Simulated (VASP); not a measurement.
A run of VASP 6.6.1:

INCAR

```
ALGO     = Normal         # electronic algorithm
EDIFF    = 1E-6           # SCF threshold, eV
ENCUT    = 500            # plane-wave cutoff, eV
GGA      = PE             # functional
GGA_COMPAT= F            
ISIF     = 2              # what is computed and relaxed
ISMEAR   = 0              # smearing method
LASPH    = T              # aspherical terms in the spheres
LCHARG   = F              # write CHGCAR
LREAL    = F              # projectors in reciprocal space
LWAVE    = F              # write WAVECAR
NBANDS   = 11             # bands
NELM     = 120            # most SCF steps
PREC     = Accurate       # precision mode
SIGMA    = 0.1            # smearing width, eV
```

KPOINTS

```
k-points
0
Gamma
  6 6 6
```

The input POSCAR:

```
NaH
1.0
    0.0000000000      2.5256255864      2.5256255864
    2.5256255864      0.0000000000      2.5256255864
    2.5256255864      2.5256255864      0.0000000000
Na H
1 1
Direct
    0.0000000000      0.0000000000      0.0000000000
    0.5000000000      0.5000000000      0.5000000000
```

Potentials or basis: VASP PAW PBE potentials, release 64 (Na_pv, H).

Run with:

```console
$ cat potpaw_PBE.64/Na_pv/POTCAR potpaw_PBE.64/H/POTCAR > POTCAR
$ mpirun -np 1 vasp_std > vasp.out
```

Hardware: 1 thread of Intel(R) Xeon(R) 6975P-C (Granite Rapids) (shared host).

Problem. How long does it take, and how much memory?

Solution. It took 3 s on 1 thread of Intel(R) Xeon(R) 6975P-C (Granite Rapids), on a shared host, peak memory 0.14 GiB. Counts: scf iterations 12, k points 16.
